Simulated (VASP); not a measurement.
Wanted: the native input for a VASP 6.6.1 run.

* Task: relaxation of the atoms
* Functional: LDA
* Potentials or basis: VASP PAW LDA potentials, release 64 (Ga_d, As)
* Cutoff: 450 eV
* k mesh: 10 × 10 × 10
* Occupations: gaussian, width 0.01 eV
* Spin: no spin polarisation
* Dipole correction: no
* Further INCAR settings: ALGO = Normal; EDIFF = 1e-07; IBRION = 2; EDIFFG = -0.0005; NSW = 80

The structure of GaAs lies in POSCAR:

```
GaAs
1.0
    0.0222234997      2.8181825432      2.8181825432
    2.8181825432      0.0222234997      2.8181825432
    2.8181825432      2.8181825432      0.0222234997
Ga As
1 1
Direct
    0.0000000000      0.0000000000      0.0000000000
    0.2500000000      0.2500000000      0.2500000000
```

One way to write it, as run:

INCAR

```
PREC = Accurate ; ENCUT = 450
EDIFF = 1E-7 ; ISMEAR = 0
SIGMA = 0.01 ; LREAL = F
LASPH = T ; NELM = 120
ALGO = Normal ; ISIF = 2
LWAVE = F ; LCHARG = F
IBRION = 2 ; NSW = 80
EDIFFG = -5E-4 ; GGA_COMPAT = F
NELMIN = 4
```

KPOINTS

```
Automatic mesh
0
Gamma
  10 10 10
```

Potentials or basis: VASP PAW LDA potentials, release 64 (Ga_d, As).

Command:

```sh
$ cat potpaw_LDA.64/Ga_d/POTCAR potpaw_LDA.64/As/POTCAR > POTCAR
$ mpirun -np 1 vasp_std > vasp.out
```

It gave:

```yaml
Energy_gained_by_relaxing: 0.3 meV/atom
Ionic_steps: 3
Pressure_after_relaxing: -0.2 GPa
Band_gap_on_the_k_mesh: 0.46 eV, direct
```

It took 86 s on 1 thread of Intel(R) Xeon(R) Platinum 8259CL CPU @ 2.50GHz (Skylake/Cascade Lake), on a shared host, peak memory 0.18 GiB.
